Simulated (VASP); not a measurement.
# Be2H (P6/mmm) in VASP: further runs

Be2H is run at these levels: PBE; tasks: single point, relaxation of cell and atoms.

Everything below comes from runs of VASP 6.6.1. Logs are shortened: lines on timing, memory, paths and dates and some standing lists are left out, and cuts for length are marked.

### 1 The cell of the first run

It takes space group P6/mmm (No. 191, hexagonal). The conventional cell has a = 3.314 Å, b = 3.314 Å, c = 4.291 Å, α = 90.00°, β = 90.00°, γ = 120.00°. Be (site symmetry mmm) has 6 Be at 1.66 Å and 4 H at 2.07 Å within 2.2 Å. Within 1.7 Å of Be (site symmetry 6/mmm) lie 2 H at 1.23 Å and 6 Be at 1.66 Å. Within 1.7 Å of H (site symmetry 6mm) lie 1 Be at 1.23 Å.

The cell was generated, and may not be a known phase.

### 2 Single point, PBE

File INCAR:

```
SYSTEM = Be2H
ALGO = Normal ; EDIFF = 1E-6
ENCUT = 520 ; GGA = PE
ISIF = 2 ; ISMEAR = 0
LASPH = .True. ; LCHARG = .True.
LELF = .True. ; LREAL = .False.
LVHAR = .True. ; LWAVE = .False.
NBANDS = 14 ; NELM = 80
PREC = Accurate ; SIGMA = 0.1
```

File KPOINTS:

```
k-points
0
Gamma
  6 6 4
  0 0 0
```

File POSCAR:

```
Be2H
1.0
    3.3136818800      0.0000000000      0.0000000000
   -1.6568409400      2.8697326900      0.0000000000
    0.0000000000      0.0000000000      4.2906776100
Be H
4 2
Direct
    0.5000000000      0.0000000000      0.0000000000
    0.0000000000      0.5000000000      0.0000000000
    0.5000000000      0.5000000000      0.0000000000
    0.0000000000      0.0000000000      0.0000000000
    0.0000000000      0.0000000000      0.2873893000
    0.0000000000      0.0000000000      0.7126107000
```

Potentials or basis: VASP PAW PBE potentials, release 64 (Be, H).

Launch:

```bash
$ cat potpaw_PBE.64/Be/POTCAR potpaw_PBE.64/H/POTCAR > POTCAR
$ mpirun -np 1 vasp_std > vasp.out
```

OUTCAR:

```text
SYSTEM = Be2H
   EDIFF = 1E-6
   ENCUT = 520
   GGA = PE
   ISIF = 2
   ISMEAR = 0
   LASPH = .True.
   LREAL = .False.
   NELM = 80
   PREC = Accurate

 ion  position               nearest neighbor table
   1  0.500  0.000  0.000-   4 1.66   4 1.66   2 1.66   3 1.66   3 1.66   2 1.66
   2  0.000  0.500  0.000-   3 1.66   3 1.66   4 1.66   4 1.66   1 1.66   1 1.66
   3  0.500  0.500  0.000-   2 1.66   2 1.66   4 1.66   1 1.66   1 1.66   4 1.66
   4  0.000  0.000  0.000-   5 1.23   6 1.23   1 1.66   1 1.66   3 1.66   2 1.66   2 1.66   3 1.66

   5  0.000  0.000  0.287-   4 1.23
   6  0.000  0.000  0.713-   4 1.23

  LATTYP: Found a hexagonal cell.
 ALAT       =     3.3136818800
 C/A-ratio  =     1.2948369111

  Lattice vectors:

 A1 = (   3.3136818800,   0.0000000000,   0.0000000000)
 A2 = (  -1.6568409400,   2.8697326900,   0.0000000000)
 A3 = (   0.0000000000,   0.0000000000,   4.2906776100)

Analysis of symmetry for initial positions (statically):
=====================================================================
 Subroutine PRICEL returns:
 Original cell was already a primitive cell.

 Routine SETGRP: Setting up the symmetry group for a
 hexagonal supercell.

 Subroutine GETGRP returns: Found 24 space group operations
 (whereof 24 operations were pure point group operations)
 out of a pool of 24 trial point group operations.

The static configuration has the point symmetry D_6h.

Analysis of symmetry for dynamics (positions and initial velocities):
=====================================================================
 Subroutine PRICEL returns:
 Original cell was already a primitive cell.

 Routine SETGRP: Setting up the symmetry group for a
 hexagonal supercell.

 Subroutine GETGRP returns: Found 24 space group operations
 (whereof 24 operations were pure point group operations)
 out of a pool of 24 trial point group operations.

The dynamic configuration has the point symmetry D_6h.

 Subroutine INISYM returns: Found 24 space group operations
 (whereof 24 operations are pure point group operations),
 and found     1 'primitive' translations

----------------------------------------------------------------------------------------

                                     Primitive cell

  volume of cell :      40.8017

  direct lattice vectors                    reciprocal lattice vectors
     3.313681880  0.000000000  0.000000000     0.301779119  0.174232256  0.000000000
    -1.656840940  2.869732690  0.000000000     0.000000000  0.348464512  0.000000000
     0.000000000  0.000000000  4.290677610     0.000000000  0.000000000  0.233063420

  length of vectors
     3.313681880  3.313681882  4.290677610     0.348464512  0.348464512  0.233063420

  position of ions in fractional coordinates (direct lattice)
     0.500000000  0.000000000  0.000000000
     0.000000000  0.500000000  0.000000000
     0.500000000  0.500000000  0.000000000
     0.000000000  0.000000000  0.000000000
     0.000000000  0.000000000  0.287389300
     0.000000000  0.000000000  0.712610700

  ion indices of the primitive-cell ions
   primitive index   ion index
                 1           1
                 2           2
                 3           3
                 4           4
                 5           5
                 6           6

----------------------------------------------------------------------------------------

 KPOINTS: k-points

Automatic generation of k-mesh.
 Grid dimensions read from file:
 generate k-points for:    6    6    4

 Generating k-lattice:

  Cartesian coordinates                     Fractional coordinates (reciprocal lattice)
     0.050296520  0.029038709  0.000000000     0.166666667  0.000000000  0.000000000
     0.000000000  0.058077419  0.000000000     0.000000000  0.166666667  0.000000000
     0.000000000  0.000000000  0.058265855     0.000000000  0.000000000  0.250000000

  Length of vectors
     0.058077419  0.058077419  0.058265855

  Shift w.r.t. Gamma in fractional coordinates (k-lattice)
     0.000000000  0.000000000  0.000000000

 Subroutine IBZKPT returns following result:
 ===========================================

 Found     21 irreducible k-points:

 Following reciprocal coordinates:
            Coordinates               Weight
  0.000000  0.000000  0.000000      1.000000
  0.166667  0.000000  0.000000      6.000000
  0.333333 -0.000000  0.000000      6.000000
  0.500000  0.000000  0.000000      3.000000
  0.166667  0.166667  0.000000      6.000000
  0.333333  0.166667  0.000000     12.000000
[... 13 lines left out ...]
  0.333333  0.166667  0.500000     12.000000
  0.333333  0.333333  0.500000      2.000000
   k-points           NKPTS =     21   k-points in BZ     NKDIM =     21   number of bands    NBANDS=     14
   number of dos      NEDOS =    301   number of ions     NIONS =      6
   total plane-waves  NPLWV =  25088
   dimension x,y,z NGX =    28 NGY =   28 NGZ =   32
   dimension x,y,z NGXF=    56 NGYF=   56 NGZF=   64
   ions per type =               4   2
   NGX,Y,Z   is equivalent  to a cutoff of  14.05, 14.05, 12.40 a.u.
   NGXF,Y,Z  is equivalent  to a cutoff of  28.09, 28.09, 24.80 a.u.
 SYSTEM =  Be2H
   PREC   = accura    normal or accurate (medium, high low for compatibility)
   ISTART =      0    job   : 0-new  1-cont  2-samecut
   ICHARG =      2    charge: 1-file 2-atom 10-const
   ISPIN  =      1    spin polarized calculation?
   LNONCOLLINEAR =      F non collinear calculations
   LSORBIT =      F    spin-orbit coupling
   LASPH  =      T    aspherical Exc in radial PAW
   ENCUT  =  520.0 eV  38.22 Ry    6.18 a.u.   6.16  6.16  7.98*2*pi/ulx,y,z
   NELM   =     80;   NELMIN=  2; NELMDL= -5     # of ELM steps
   EDIFF  = 0.1E-05   stopping-criterion for ELM
   LREAL  =      F    real-space projection
   EDIFFG = 0.1E-04   stopping-criterion for IOM
   NSW    =      0    number of steps for IOM
   IBRION =     -1    ionic relax: 0-MD 1-quasi-New 2-CG
   NFREE  =      0    steps in history (QN), initial steepest desc. (CG)
   ISIF   =      2    stress and relaxation
   ISYM   =      2    0-nonsym 1-usesym 2-fastsym
   POTIM  = 0.5000    time-step for ionic-motion
   TEBEG  =    0.0;   TEEND  =   0.0 temperature during run
   PSTRESS=    0.0 pullay stress
   NELECT =      10.0000    total number of electrons
   NUPDOWN=      -1.0000    fix difference up-down
   EMIN   =  10.00;   EMAX   =-10.00  energy-range for DOS
   EFERMI =   0.00;   METHOD = LEGACY
   ISMEAR =     0;   SIGMA  =   0.10  broadening in eV -4-tet -1-fermi 0-gaus
   EFERMI_NEDOS =   21; number of points for ismear=-14 and -15
   IALGO  =     38    algorithm
   IMIX   =      4    mixing-type and parameters
     AMIX     =   0.40;   BMIX     =  1.00
     AMIX_MAG =   1.60;   BMIX_MAG =  1.00
  volume/ion in A,a.u.               =       6.80        45.89
  Fermi-wavevector in a.u.,A,eV,Ry     =   1.024508  1.936040 14.280908  1.049617
  Thomas-Fermi vector in A             =   2.158299
   LORBIT       =      0    0 simple, 1 ext, 2 COOP (PROOUT), +10 PAW based schemes
   GGA     = PE    functional components
   LHFCALC =     F    Hartree Fock is set to
   AEXX    =    0.0000 exact exchange contribution
   IVDW    =     0    specifies the selected vdW correction
   LEPSILON=     F    determine dielectric tensor
   LRPA    =     F    only Hartree local field effects (RPA)
 non-spin polarized calculation
 Gauss-broadening in eV      SIGMA  =   0.10
  energy-cutoff  :      520.00
  volume of cell :       40.80
 maximum number of plane-waves:      1120
 NGX is ok and might be reduce to    28

 number of electron      10.0000002 magnetization

 Free energy of the ion-electron system (eV)
  ---------------------------------------------------
  ext. energy  EPLUGINS =         0.00000000
  ---------------------------------------------------
  free energy    TOTEN  =        -9.29528716 eV

  energy without entropy =       -9.27485627  energy(sigma->0) =       -9.28507171

 E-fermi :   4.0922     XC(G=0):  -9.3072

 val. band max:        4.0747461285   @ k =   0.3333  -0.0000   0.5000
 cond. band min:       4.1083124269   @ k =   0.3333   0.1667   0.0000
 fundamental gap:      0.0335662984
 Fermi energy:         4.0922348621

 k-point     1 :       0.0000    0.0000    0.0000
  band No.  band energies     occupation
      1      -6.7780      2.00000
      2      -3.2815      2.00000
      3       1.2670      2.00000
      4       1.2670      2.00000
      5       1.5987      2.00000
      6       3.5696      2.00000
      7       9.0525      0.00000
      8       9.5890      0.00000
      9      14.3854      0.00000
     10      14.3854      0.00000
     11      16.1475      0.00000
     12      16.1475      0.00000
     13      18.2230      0.00000
     14      18.2230      0.00000

 k-point     2 :       0.1667    0.0000    0.0000
  band No.  band energies     occupation
      1      -6.4863      2.00000
      2      -2.9031      2.00000
      3       0.2834      2.00000
      4       1.4097      2.00000
      5       1.5796      2.00000
      6       4.0632      1.31876
      7       7.9373      0.00000
      8      10.0111      0.00000
      9      13.2575      0.00000
     10      14.3023      0.00000
     11      14.4260      0.00000
     12      14.5349      0.00000
     13      19.0410      0.00000
     14      20.0512      0.00000

 k-point     3 :       0.3333   -0.0000    0.0000
  band No.  band energies     occupation
      1      -5.6908      2.00000
      2      -1.9192      2.00000
      3      -1.5205      2.00000
      4       1.6043      2.00000
      5       1.7057      2.00000
      6       4.9756      0.00000
      7       5.5690      0.00000
      8      10.5026      0.00000
      9      11.1977      0.00000
     10      13.1242      0.00000
     11      13.5630      0.00000
     12      14.4373      0.00000
     13      17.5078      0.00000
     14      18.2477      0.00000

 k-point     4 :       0.5000    0.0000    0.0000
  band No.  band energies     occupation
      1      -5.0052      2.00000
      2      -2.6087      2.00000
      3      -1.1914      2.00000
      4       1.6149      2.00000
      5       1.8592      2.00000
      6       4.2061      0.10727
      7       5.5532      0.00000
      8      10.1706      0.00000
      9      10.5925      0.00000
     10      12.6420      0.00000
     11      14.7039      0.00000
     12      14.8507      0.00000
     13      14.8527      0.00000
     14      16.9618      0.00000

 k-point     5 :       0.1667    0.1667    0.0000
  band No.  band energies     occupation
      1      -5.9361      2.00000
      2      -2.2124      2.00000
      3      -0.6810      2.00000
      4       0.2059      2.00000
      5       2.8845      2.00000
      6       4.6454      0.00000
      7       6.4648      0.00000
      8      10.1412      0.00000
      9      10.4227      0.00000
     10      12.9152      0.00000
     11      14.2605      0.00000
[... 225 lines left out ...]
 k-point    19 :       0.1667    0.1667    0.5000
  band No.  band energies     occupation
      1      -5.1482      2.00000
      2      -3.9489      2.00000
      3      -0.4092      2.00000
      4       0.3234      2.00000
      5       2.9268      2.00000
      6       4.9999      0.00000
      7       8.1123      0.00000
      8       8.6734      0.00000
      9      11.3887      0.00000
     10      13.4124      0.00000
     11      14.5261      0.00000
     12      16.7155      0.00000
     13      17.2526      0.00000
     14      18.1227      0.00000

 k-point    20 :       0.3333    0.1667    0.5000
  band No.  band energies     occupation
      1      -4.3054      2.00000
      2      -3.0051      2.00000
      3      -1.8048      2.00000
      4      -0.1457      2.00000
      5       3.3765      2.00000
      6       4.2355      0.04282
      7       6.7399      0.00000
      8       8.9547      0.00000
      9      11.2719      0.00000
     10      12.9840      0.00000
     11      14.7074      0.00000
     12      16.7127      0.00000
     13      17.7224      0.00000
     14      18.6558      0.00000

 k-point    21 :       0.3333    0.3333    0.5000
  band No.  band energies     occupation
      1      -3.8516      2.00000
      2      -2.6271      2.00000
      3      -1.5447      2.00000
      4      -1.5447      2.00000
      5       4.1996      0.12885
      6       4.1996      0.12885
      7       7.3977      0.00000
      8       7.3977      0.00000
      9       9.2255      0.00000
     10      14.0636      0.00000
     11      17.0140      0.00000
     12      17.0140      0.00000
     13      17.2194      0.00000
     14      18.5519      0.00000

------------------------ aborting loop because EDIFF is reached ----------------------------------------

  FORCE on cell =-STRESS in cart. coord.  units (eV):
  Direction    XX          YY          ZZ          XY          YZ          ZX
  --------------------------------------------------------------------------------------
  -------------------------------------------------------------------------------------
  Total       35.6946974     35.6946974      2.6601095      0.0000000     -0.0000000      0.0000000
  in kB     1401.6389078   1401.6389096    104.4556554      0.0000000     -0.0000000      0.0000000
  external PRESSURE =     969.2444909 kB  Pullay stress =       0.0000000 kB

 VOLUME and BASIS-vectors are now :
 -----------------------------------------------------------------------------
  energy-cutoff  :      520.00
  volume of cell :       40.80
      direct lattice vectors                 reciprocal lattice vectors
     3.313681880  0.000000000  0.000000000     0.301779119  0.174232256  0.000000000
    -1.656840940  2.869732690  0.000000000     0.000000000  0.348464512  0.000000000
     0.000000000  0.000000000  4.290677610     0.000000000  0.000000000  0.233063420

 POSITION                                       TOTAL-FORCE (eV/Angst)
 -----------------------------------------------------------------------------------
      1.65684      0.00000      0.00000         0.000000      0.000000      0.000000
     -0.82842      1.43487      0.00000         0.000000      0.000000      0.000000
      0.82842      1.43487      0.00000         0.000000      0.000000      0.000000
      0.00000      0.00000      0.00000         0.000000      0.000000      0.000000
      0.00000      0.00000      1.23309        -0.000000     -0.000000      1.282716
      0.00000      0.00000      3.05758         0.000000      0.000000     -1.282716
 -----------------------------------------------------------------------------------
    total drift:                               -0.000000     -0.000000     -0.000000

  FREE ENERGIE OF THE ION-ELECTRON SYSTEM (eV)
  ---------------------------------------------------
  free  energy   TOTEN  =        -9.2952871613 eV

  energy  without entropy=       -9.2748562657  energy(sigma->0) =       -9.28507171
```

It took 21 s on 1 thread of Intel Xeon 8259CL, shared host; peak memory 0.13 GiB.

Results:

```
Free energy            : -9.2953 eV
Pressure               : 96.9 GPa
Largest force          : 1.283 eV/Å
Band gap on the k mesh : zero (bands 5 and 6 overlap by 2.90 eV)
```

Forces on the atoms (eV/Å):
```
Be   0.000  0.000  0.000
Be   0.000  0.000  0.000
Be   0.000  0.000  0.000
Be   0.000  0.000  0.000
H    0.000  0.000  1.283
H    0.000  0.000 -1.283
```

Levels at points of the mesh, in eV from the Fermi level:
| k point | band 3 | band 4 | band 5 | band 6 | band 7 | band 8 |
| --- | --- | --- | --- | --- | --- | --- |
| (0.00, 0.00, 0.00) | -2.83 | -2.83 | -2.49 | -0.52 | 4.96 | 5.50 |
| (0.50, 0.00, 0.00) | -5.28 | -2.48 | -2.23 | 0.11 | 1.46 | 6.08 |
| (0.00, 0.00, 0.50) | -2.78 | -2.78 | -2.46 | 2.74 | 3.60 | 6.25 |
| (0.50, 0.00, 0.50) | -6.42 | -2.26 | -2.13 | -1.39 | 5.14 | 5.17 |

Caveat: the k points lie up to 0.37 Å⁻¹ apart, too coarse for converged energies and pressures of a metal; forces of over 1 eV/Å act on the atoms, so gaps and moduli don't describe the material at rest.

(Part 1 of 2 ends here.)

The gap in the log of VASP goes by the Fermi energy; the results here count the filled bands.